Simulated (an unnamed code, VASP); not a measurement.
## ZnCl3 in VASP and in the unnamed code

```
CELL_PARAMETERS angstrom
4.78418 0.00000 0.00000
-2.39209 4.14322 0.00000
0.00000 0.00000 8.48189
ATOMIC_POSITIONS crystal
Zn 0.33333 0.66667 0.25000
Zn 0.66667 0.33333 0.75000
Cl 0.00000 0.00000 0.25000
Cl 0.00000 0.00000 0.75000
Cl 0.33333 0.66667 0.57000
Cl 0.66667 0.33333 0.07000
Cl 0.33333 0.66667 0.93000
Cl 0.66667 0.33333 0.43000
```

Change from the starting cell: species swapped into the LaF3 type (P6_3/mmc, No. 194).

Alike in both runs: task relaxation of cell and atoms; functional PBE; k mesh 6 × 6 × 2; occupations gaussian, width 0.1 eV; no spin polarisation.

|  | VASP | unnamed code |
| --- | --- | --- |
| version | VASP 6.6.1 | unnamed code |
| potentials or method | VASP PAW PBE potentials, release 64 (Zn, Cl) | scalar-relativistic, plane waves, PAW |
| plane-wave cutoff (eV) | 600 | 420 |
| valence electrons in the cell | 66 | 66 |

|  | VASP | unnamed code | unnamed code less VASP |
| --- | --- | --- | --- |
| gap on the k mesh at the Fermi level, each at its own relaxed structure (eV) | none | none | - |
| relaxed volume (Å³/atom) | 26.97 | 28.68 | +1.716 |
| relaxed length of the cell vector where the two differ most in proportion (Å) | 7.421 | 12.724 | +5.3039 |

A gap of «none» marks a metal or a gap that the smearing closes. One of these differences is far larger than is usual between the two programs; its cause wasn't traced.

The k mesh is coarse, so the values compare programs but aren't converged. Noted on VASP's run: the volume moved by over 15 %.

Time and hardware:

|  | VASP | unnamed code |
| --- | --- | --- |
| wall time | not given | 108 s |
| run on | 1 core | 1 thread |
| processor | Intel Xeon 8259CL | Arm Neoverse V2 |
| launch command | `mpirun -np 1 vasp_std > vasp.out` | `dft run input.yaml --threads 1 --pin off --max-ram 2560MiB --backend cpu --events-out ev --progress --plain --runs-dir out` |

Each run was timed once on a host shared with other jobs, which can slow it. The unnamed code's time covers its whole relaxation, of 17 steps. The unnamed code was a development build. These times show the scale of the cost.
